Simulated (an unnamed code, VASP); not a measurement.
## One calculation of Ge, two programs

```xyz
2
Lattice="4.2240 0.0000 0.0000 -2.1120 3.6581 0.0000 0.0000 0.0000 28.0000" Properties=species:S:1:pos:R:3 pbc="T T T"
Ge    0.0000    2.4387   14.0735
Ge    2.1120    1.2194   13.9265
```

Alike in both runs: task single point; functional PBE; dispersion D3(BJ); k mesh 12 × 12 × 1; occupations gaussian, width 0.1 eV; no spin polarisation.

```csv
,VASP,unnamed code
version,VASP 6.6.1,unnamed code
potentials or method,"VASP PAW PBE potentials, release 64 (Ge_d)","scalar-relativistic, plane waves, PAW"
plane-wave cutoff (eV),520,420
valence electrons in the cell,28,28
```

The unnamed code gave:

* gap on the k mesh at the Fermi level (eV): none
* rms of the force components (eV/Å): 0.171

Problem. Which values does VASP return?

Solution. gap on the k mesh at the Fermi level (eV): none; rms of the force components (eV/Å): 0.169.

Atom by atom the forces differ by 0.002 eV/Å (rms over components). A gap of «none» marks a metal or a gap that the smearing closes.

Time and hardware:

|  | VASP | unnamed code |
| --- | --- | --- |
| wall time | not given | 17 s |
| run on | 1 core | 1 thread |
| processor | Intel Xeon Platinum 8259CL (Skylake/Cascade Lake) | Arm Neoverse N1 |
| launch command | `mpirun -np 1 vasp_std > vasp.out` | `dft run input.yaml --threads 1 --pin off --max-ram 3072MiB --backend cpu --events-out ev --progress --plain --runs-dir out` |

Each run was timed once on a host shared with other jobs, which can slow it. A run may also have computed things that aren't shown. The unnamed code was a development build. These times show the scale of the cost.
